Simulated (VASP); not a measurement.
# Si (Fd-3m) in VASP: further runs

Si is run at these levels: r2SCAN; tasks: single point.

Program: VASP 6.6.1. These are calculated values, not measurements. Logs are shortened: lines on timing, memory, paths and dates and some standing lists are left out, and cuts for length are marked.

### Step 1. The cell of the first run

The structure is cubic, space group Fd-3m (No. 227). Conventional cell: a = 5.587 Å, b = 5.587 Å, c = 5.587 Å, α = 90.00°, β = 90.00°, γ = 90.00°. Si (site symmetry -43m) has 4 Si at 2.42 Å within 3.2 Å.

### Step 2. Single point, r2SCAN (21.80 Å³/atom)

File POSCAR:

```
Si
1.0
    0.0000000000      2.7934793658      2.7934793658
    2.7934793658      0.0000000000      2.7934793658
    2.7934793658      2.7934793658      0.0000000000
Si
2
Direct
    0.5000000000      0.5000000000      0.5000000000
    0.7500000000      0.7500000000      0.7500000000
```

File INCAR.step1:

```
PREC = Accurate ; ENCUT = 550
ISMEAR = -1 ; SIGMA = 0.05
LREAL = F ; LASPH = T
NELM = 120 ; NBANDS = 11
GGA = PE ; ALGO = Normal
EDIFF = 1E-5 ; LWAVE = T
LCHARG = F ; GGA_COMPAT = F
```

File INCAR.step2:

```
PREC = Accurate ; ENCUT = 550
EDIFF = 1E-6 ; ISMEAR = -1
SIGMA = 0.05 ; LREAL = F
LASPH = T ; NELM = 120
ALGO = Normal ; ISIF = 2
LWAVE = F ; LCHARG = F
METAGGA = R2SCAN ; LMIXTAU = T
NBANDS = 11 ; ISTART = 1
GGA_COMPAT = F
```

File KPOINTS:

```
Automatic mesh
0
Gamma
  9 9 9
```

Potentials or basis: VASP PAW PBE potentials, release 64 (Si).

On the command line:

```bash
> cat potpaw_PBE.64/Si/POTCAR > POTCAR
> cp INCAR.step1 INCAR
> mpirun -np 1 vasp_std > vasp.out
> cp INCAR.step2 INCAR
> mpirun -np 1 vasp_std > vasp.out
```

OUTCAR:

```text
PREC = Accurate
   ENCUT = 550
   EDIFF = 1E-6
   ISMEAR = -1
   LREAL = F
   LASPH = T
   NELM = 120
   ISIF = 2
   METAGGA = R2SCAN
   ISTART = 1

 ion  position               nearest neighbor table
   1  0.500  0.500  0.500-   2 2.42   2 2.42   2 2.42   2 2.42
   2  0.750  0.750  0.750-   1 2.42   1 2.42   1 2.42   1 2.42

  LATTYP: Found a face centered cubic cell.
 ALAT       =     5.5869587316

  Lattice vectors:

 A1 = (   0.0000000000,   2.7934793658,   2.7934793658)
 A2 = (   2.7934793658,   0.0000000000,   2.7934793658)
 A3 = (   2.7934793658,   2.7934793658,   0.0000000000)

Analysis of symmetry for initial positions (statically):
=====================================================================
 Subroutine PRICEL returns:
 Original cell was already a primitive cell.

 Routine SETGRP: Setting up the symmetry group for a
 face centered cubic supercell.

 Subroutine GETGRP returns: Found 48 space group operations
 (whereof 24 operations were pure point group operations)
 out of a pool of 48 trial point group operations.

The static configuration has the point symmetry T_d .
 The point group associated with its full space group is O_h .

Analysis of symmetry for dynamics (positions and initial velocities):
=====================================================================
 Subroutine PRICEL returns:
 Original cell was already a primitive cell.

 Routine SETGRP: Setting up the symmetry group for a
 face centered cubic supercell.

 Subroutine GETGRP returns: Found 48 space group operations
 (whereof 24 operations were pure point group operations)
 out of a pool of 48 trial point group operations.

The dynamic configuration has the point symmetry T_d .
 The point group associated with its full space group is O_h .

 Subroutine INISYM returns: Found 48 space group operations
 (whereof 24 operations are pure point group operations),
 and found     1 'primitive' translations

----------------------------------------------------------------------------------------

                                     Primitive cell

  volume of cell :      43.5980

  direct lattice vectors                    reciprocal lattice vectors
     0.000000000  2.793479366  2.793479366    -0.178988256  0.178988256  0.178988256
     2.793479366  0.000000000  2.793479366     0.178988256 -0.178988256  0.178988256
     2.793479366  2.793479366  0.000000000     0.178988256  0.178988256 -0.178988256

  length of vectors
     3.950576405  3.950576405  3.950576405     0.310016753  0.310016753  0.310016753

  position of ions in fractional coordinates (direct lattice)
[... 89 lines left out ...]
   PSTRESS=    0.0 pullay stress
   NELECT =       8.0000    total number of electrons
   NUPDOWN=      -1.0000    fix difference up-down
   EMIN   =  10.00;   EMAX   =-10.00  energy-range for DOS
   EFERMI =   0.00;   METHOD = LEGACY
   ISMEAR =    -1;   SIGMA  =   0.05  broadening in eV -4-tet -1-fermi 0-gaus
   EFERMI_NEDOS =   21; number of points for ismear=-14 and -15
   IALGO  =     38    algorithm
   IMIX   =      4    mixing-type and parameters
     AMIX     =   0.40;   BMIX     =  1.00
     AMIX_MAG =   1.60;   BMIX_MAG =  1.00
  volume/ion in A,a.u.               =      21.80       147.11
  Fermi-wavevector in a.u.,A,eV,Ry     =   0.930285  1.757984 11.774893  0.865430
  Thomas-Fermi vector in A             =   2.056657
   LORBIT       =      0    0 simple, 1 ext, 2 COOP (PROOUT), +10 PAW based schemes
   METAGGA = R2SCAN    functional components
   LHFCALC =     F    Hartree Fock is set to
   AEXX    =    0.0000 exact exchange contribution
   IVDW    =     0    specifies the selected vdW correction
   LEPSILON=     F    determine dielectric tensor
   LRPA    =     F    only Hartree local field effects (RPA)
 non-spin polarized calculation
  energy-cutoff  :      550.00
  volume of cell :       43.60
 maximum number of plane-waves:      1299
 NGX is ok and might be reduce to    30

 number of electron       7.9999999 magnetization

 Free energy of the ion-electron system (eV)
  ---------------------------------------------------
  ext. energy  EPLUGINS =         0.00000000
  ---------------------------------------------------
  free energy    TOTEN  =       -17.47503369 eV

  energy without entropy =      -17.47503238  energy(sigma->0) =      -17.47503304

 E-fermi :   5.3488     XC(G=0):  -9.5195

 val. band max:        4.9039883269   @ k =   0.0000   0.0000   0.0000
 cond. band min:       5.8305135087   @ k =   0.4444   0.4444   0.0000
 fundamental gap:      0.9265251819
 Fermi energy:         5.3487652154

 k-point     1 :       0.0000    0.0000    0.0000
  band No.  band energies     occupation
      1      -7.0382      2.00000
      2       4.9040      1.99973
      3       4.9040      1.99973
      4       4.9040      1.99973
      5       7.6186      0.00000
      6       7.6186      0.00000
      7       7.6186      0.00000
      8       7.8694      0.00000
      9      12.9866      0.00000
     10      12.9866      0.00000
     11      13.2181      0.00000
[... 309 lines left out ...]
 k-point    24 :       0.4444    0.4444    0.0000
  band No.  band energies     occupation
      1      -3.7903      2.00000
      2      -2.1084      2.00000
      3       2.1681      2.00000
      4       2.1681      2.00000
      5       5.8305      0.00013
      6       6.2533      0.00000
      7      14.3455      0.00000
      8      14.3455      0.00000
      9      16.7989      0.00000
     10      16.8439      0.00000
     11      16.9330      0.00000

 [... further k-points ...]

------------------------ aborting loop because EDIFF is reached ----------------------------------------

  FORCE on cell =-STRESS in cart. coord.  units (eV):
  Direction    XX          YY          ZZ          XY          YZ          ZX
  --------------------------------------------------------------------------------------
  -------------------------------------------------------------------------------------
  Total       -1.7895708     -1.7895708     -1.7895708     -0.0000000     -0.0000000     -0.0000000
  in kB      -65.7647337    -65.7647337    -65.7647337     -0.0000000     -0.0000000     -0.0000000
  external PRESSURE =     -65.7647337 kB  Pullay stress =       0.0000000 kB

 VOLUME and BASIS-vectors are now :
 -----------------------------------------------------------------------------
  energy-cutoff  :      550.00
  volume of cell :       43.60
      direct lattice vectors                 reciprocal lattice vectors
     0.000000000  2.793479366  2.793479366    -0.178988256  0.178988256  0.178988256
     2.793479366  0.000000000  2.793479366     0.178988256 -0.178988256  0.178988256
     2.793479366  2.793479366  0.000000000     0.178988256  0.178988256 -0.178988256

 POSITION                                       TOTAL-FORCE (eV/Angst)
 -----------------------------------------------------------------------------------
      2.79348      2.79348      2.79348         0.000000      0.000000     -0.000000
      4.19022      4.19022      4.19022        -0.000000     -0.000000      0.000000
 -----------------------------------------------------------------------------------
    total drift:                                0.000000     -0.000000     -0.000000

  FREE ENERGIE OF THE ION-ELECTRON SYSTEM (eV)
  ---------------------------------------------------
  free  energy   TOTEN  =       -17.4750336911 eV

  energy  without entropy=      -17.4750323844  energy(sigma->0) =      -17.47503304
```

OUTCAR.step1:

```text
PREC = Accurate
   ENCUT = 550
   ISMEAR = -1
   LREAL = F
   LASPH = T
   NELM = 120
[... 557 lines left out ...]
 -----------------------------------------------------------------------------------
      2.79348      2.79348      2.79348         0.000000      0.000000      0.000000
      4.19022      4.19022      4.19022        -0.000000     -0.000000     -0.000000
 -----------------------------------------------------------------------------------
    total drift:                                0.000000     -0.000000     -0.000000

  FREE ENERGIE OF THE ION-ELECTRON SYSTEM (eV)
  ---------------------------------------------------
  free  energy   TOTEN  =       -10.8039102879 eV

  energy  without entropy=      -10.8039027527  energy(sigma->0) =      -10.80390652
```

OSZICAR.step1:

```text
N       E                     dE             d eps       ncg     rms          rms(c)
DAV:   1     0.958308192129E+01    0.95831E+01   -0.34648E+03   770   0.618E+02
DAV:   2    -0.102675992904E+02   -0.19851E+02   -0.18971E+02  1032   0.867E+01
DAV:   3    -0.109330755751E+02   -0.66548E+00   -0.66387E+00   967   0.141E+01
DAV:   4    -0.109389080055E+02   -0.58324E-02   -0.58316E-02   940   0.166E+00
DAV:   5    -0.109389731047E+02   -0.65099E-04   -0.65098E-04   965   0.165E-01    0.436E+00
DAV:   6    -0.108472209538E+02    0.91752E-01   -0.48209E-02   872   0.908E-01    0.264E+00
DAV:   7    -0.108023128672E+02    0.44908E-01   -0.10073E-01   871   0.142E+00    0.138E-01
DAV:   8    -0.108036534159E+02   -0.13405E-02   -0.49710E-03   881   0.371E-01    0.744E-02
DAV:   9    -0.108038881137E+02   -0.23470E-03   -0.24188E-04   950   0.909E-02    0.521E-02
DAV:  10    -0.108039093012E+02   -0.21188E-04   -0.18668E-05   936   0.252E-02    0.405E-03
DAV:  11    -0.108039102879E+02   -0.98664E-06   -0.18295E-06   580   0.709E-03
   1 F= -.10803910E+02 E0= -.10803907E+02  d E =-.753518E-05
```

Run time: 60 s. Hardware: 1 thread of Intel Xeon 8481C, shared host; peak memory 0.17 GiB.

What came out:

* Free energy: -17.4750 eV
* Pressure: -6.6 GPa
* Band gap on the k mesh: 0.93 eV (least direct gap 2.71 eV)

Levels at points of the mesh, in eV from the valence-band top:
```
           k point  band 1  band 2  band 3  band 4  band 5  band 6  band 7  band 8
(0.00, 0.00, 0.00)  -11.94    0.00    0.00    0.00    2.71    2.71    2.71    2.97
```

Caveat: the cell stands under tension; the PAW data sets were made with another functional, which shifts forces and pressure a little; an odd mesh through Γ misses points on the zone boundary, where band edges can lie.

### Step 3. Single point, r2SCAN (18.57 Å³/atom)

This run uses another cell than the first one, of 18.57 Å³/atom.

File POSCAR:

```
Si
1.0
    0.0000000000      2.6480945757      2.6480945757
    2.6480945757      0.0000000000      2.6480945757
    2.6480945757      2.6480945757      0.0000000000
Si
2
Direct
    0.5000000000      0.5000000000      0.5000000000
    0.7500000000      0.7500000000      0.7500000000
```

File INCAR.step1:

```
SYSTEM = Si
ALGO = Normal
EDIFF = 1E-5
ENCUT = 550
GGA = PE
GGA_COMPAT = .False.
ISMEAR = -1
LASPH = .True.
LCHARG = .False.
LREAL = .False.
LWAVE = .True.
NBANDS = 11
NELM = 120
PREC = Accurate
SIGMA = 0.05
```

File INCAR.step2:

```
SYSTEM = Si
ALGO = Normal
EDIFF = 1E-6
ENCUT = 550
GGA_COMPAT = .False.
ISIF = 2
ISMEAR = -1
ISTART = 1
LASPH = .True.
LCHARG = .False.
LMIXTAU = .True.
LREAL = .False.
LWAVE = .False.
METAGGA = R2SCAN
NBANDS = 11
NELM = 120
PREC = Accurate
SIGMA = 0.05
```

File KPOINTS:

```
k-points
0
Gamma
  9 9 9
  0 0 0
```

Potentials or basis: VASP PAW PBE potentials, release 64 (Si).

On the command line:

```bash
> cat potpaw_PBE.64/Si/POTCAR > POTCAR
> cp INCAR.step1 INCAR
> mpirun -np 1 vasp_std > vasp.out
> cp INCAR.step2 INCAR
> mpirun -np 1 vasp_std > vasp.out
```

Wall time 43 s (1 thread of Intel Xeon 8481C, shared host); peak memory 0.16 GiB.

Results (log left out):

```yaml
Free_energy: -17.4653 eV
Pressure: 9.3 GPa
Band_gap_on_the_k_mesh: 0.64 eV (least direct gap 2.79 eV)
```

Levels at points of the mesh, in eV from the valence-band top:
```csv
k point,band 1,band 2,band 3,band 4,band 5,band 6,band 7,band 8
"(0.00, 0.00, 0.00)",-13.08,0.00,0.00,0.00,2.79,2.79,2.79,4.94
```

Caveat: the cell stands under pressure; the PAW data sets were made with another functional, which shifts forces and pressure a little; an odd mesh through Γ misses points on the zone boundary, where band edges can lie.

(Continued in part 2 of 2.)
